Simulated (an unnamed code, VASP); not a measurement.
## Two plane-wave programs on CdS4

Contents of INCAR:

```
PREC     = Accurate       # precision mode
ENCUT    = 520            # plane-wave cutoff, eV
EDIFF    = 1E-7           # SCF threshold, eV
ISMEAR   = 0              # smearing method
SIGMA    = 0.1            # smearing width, eV
LREAL    = False          # projectors in reciprocal space
LASPH    = True           # aspherical terms in the spheres
NELM     = 80             # most SCF steps
ALGO     = Normal         # electronic algorithm
ISIF     = 2              # what is computed and relaxed
LWAVE    = False          # write WAVECAR
LCHARG   = False          # write CHGCAR
GGA      = PE             # functional
NBANDS   = 26             # bands
```

KPOINTS

```
Automatic mesh
0
Gamma
  4 4 4
```

The input POSCAR:

```
CdS4
1.0
   -3.0706547400      3.0706547400      3.0706547400
    3.0706547400     -3.0706547400      3.0706547400
    3.0706547400      3.0706547400     -3.0706547400
Cd S
1 4
Direct
    0.0000000000      0.0000000000      0.0000000000
    0.0000000000      0.0000000000      0.5000000000
    0.0000000000      0.5000000000      0.0000000000
    0.5000000000      0.0000000000      0.0000000000
    0.5000000000      0.5000000000      0.5000000000
```

Input for the unnamed code:

```yaml
crystal:
  lattice:
    - [-3.07065474, 3.07065474, 3.07065474]
    - [3.07065474, -3.07065474, 3.07065474]
    - [3.07065474, 3.07065474, -3.07065474]
  atoms:
    - { symbol: Cd, position: [0.0, 0.0, 0.0] }
    - { symbol: S, position: [0.0, 0.0, 0.5] }
    - { symbol: S, position: [0.0, 0.5, 0.0] }
    - { symbol: S, position: [0.5, 0.0, 0.0] }
    - { symbol: S, position: [0.5, 0.5, 0.5] }
basis:
  ecutwfc: 420
kpoints:
  mp_grid: { grid: [4, 4, 4] }
hamiltonian:
  xc: pbe
scf:
  occupations: { method: gaussian, width: 0.1 }
  lower_state_search: "off"
output:
  forces: true
  stress: true
  eigenvalues: true
```

Change from the starting cell: species swapped into the MnGa4 type (Im-3m, No. 229).

Alike in both runs: task single point; functional PBE; k mesh 4 × 4 × 4; occupations gaussian, width 0.1 eV; no spin polarisation.

```csv
,VASP,unnamed code
version,VASP 6.6.1,unnamed code
potentials or method,"VASP PAW PBE potentials, release 64 (Cd, S)","scalar-relativistic, plane waves, PAW"
plane-wave cutoff (eV),520,420
valence electrons in the cell,36,44
```

The unnamed code gave:

```
gap on the k mesh at the Fermi level (eV) : none
pressure (GPa)                            : -2.0
```

Question: What did VASP give for the same quantities?

Answer: gap on the k mesh at the Fermi level (eV): none; pressure (GPa): -1.8.

A gap of «none» marks a metal or a gap that the smearing closes. VASP's potentials hold 36 valence electrons a cell and the unnamed code's 44, so a difference there can come from the potentials and not from the codes.

The k mesh is coarse, so the values compare programs but aren't converged.

Time and hardware:

- unnamed code: 1.6 s of wall time on 1 thread of an Intel Xeon Platinum 8259CL (Skylake/Cascade Lake), started by `dft run input.yaml --threads 1 --pin off --max-ram 2560MiB --backend cpu --events-out ev --progress --plain --runs-dir out`.

Each time is that of a single run on a shared host, so it is rough. A run may also have computed things that aren't shown. The unnamed code was a development build. These times show the scale of the cost.
